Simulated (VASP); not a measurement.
Write the native input for VASP 6.6.1 that does the following.

| Item | Value |
| --- | --- |
| Task | single point |
| Functional | r2SCAN |
| Potentials or basis | VASP PAW PBE potentials, release 64 (N, B, As) |
| Cutoff | 520 eV |
| k mesh | 6 × 6 × 6 |
| Occupations | gaussian, width 0.01 eV |
| Spin | no spin polarisation |
| Dipole correction | no |
| Further INCAR settings | ALGO = Normal; EDIFF = 1e-07; NBANDS = 26 |

The system is B4As3N.

```
CELL_PARAMETERS angstrom
4.51548 0.00000 0.00000
0.00000 4.51548 0.00000
0.00000 0.00000 4.51548
ATOMIC_POSITIONS crystal
N 0.00000 0.00000 0.00000
B 0.77843 0.77843 0.77843
B 0.22157 0.22157 0.77843
B 0.22157 0.77843 0.22157
B 0.77843 0.22157 0.22157
As 0.50000 0.50000 0.00000
As 0.50000 0.00000 0.50000
As 0.00000 0.50000 0.50000
```

The input as run:

POSCAR

```
B4As3N
1.0
    4.5154813062      0.0000000000      0.0000000000
    0.0000000000      4.5154813062      0.0000000000
    0.0000000000      0.0000000000      4.5154813062
N B As
1 4 3
Direct
    0.0000000000      0.0000000000      0.0000000000
    0.7784266494      0.7784266494      0.7784266494
    0.2215733506      0.2215733506      0.7784266494
    0.2215733506      0.7784266494      0.2215733506
    0.7784266494      0.2215733506      0.2215733506
    0.5000000000      0.5000000000      0.0000000000
    0.5000000000      0.0000000000      0.5000000000
    0.0000000000      0.5000000000      0.5000000000
```

INCAR.step1

```
SYSTEM = B4As3N
PREC = Accurate
ENCUT = 520
ISMEAR = 0
SIGMA = 0.01
LREAL = .FALSE.
LASPH = .TRUE.
NELM = 60
NBANDS = 26
GGA = PE
ALGO = Normal
EDIFF = 1E-4
LWAVE = .TRUE.
LCHARG = .FALSE.
```

INCAR.step2

```
SYSTEM = B4As3N
PREC = Accurate
ENCUT = 520
EDIFF = 1E-7
ISMEAR = 0
SIGMA = 0.01
LREAL = .FALSE.
LASPH = .TRUE.
NELM = 60
ALGO = Normal
ISIF = 2
LWAVE = .FALSE.
LCHARG = .FALSE.
METAGGA = R2SCAN
LMIXTAU = .TRUE.
NBANDS = 26
ISTART = 1
```

KPOINTS

```
Automatic mesh
0
G
  6 6 6
  0 0 0
```

Potentials or basis: VASP PAW PBE potentials, release 64 (N, B, As).

The run is started by

```console
$ cat potpaw_PBE.64/N/POTCAR potpaw_PBE.64/B/POTCAR potpaw_PBE.64/As/POTCAR > POTCAR
$ cp INCAR.step1 INCAR
$ mpirun -np 1 vasp_std > vasp.out
$ cp INCAR.step2 INCAR
$ mpirun -np 1 vasp_std > vasp.out
```

It gave:

The pressure is 0.4 GPa, the largest force is 0.022 eV/Å and the band gap on the k mesh is 0.31 eV (least direct gap 0.81 eV).

Caveat: semilocal functionals underestimate gaps, and a narrow one can read as zero; the PAW data sets were made with another functional, which shifts forces and pressure a little.

Run time: 2.9 min on 1 thread of Intel(R) Xeon(R) Platinum 8375C CPU @ 2.90GHz (Ice Lake), on a shared host, peak memory 0.23 GiB.
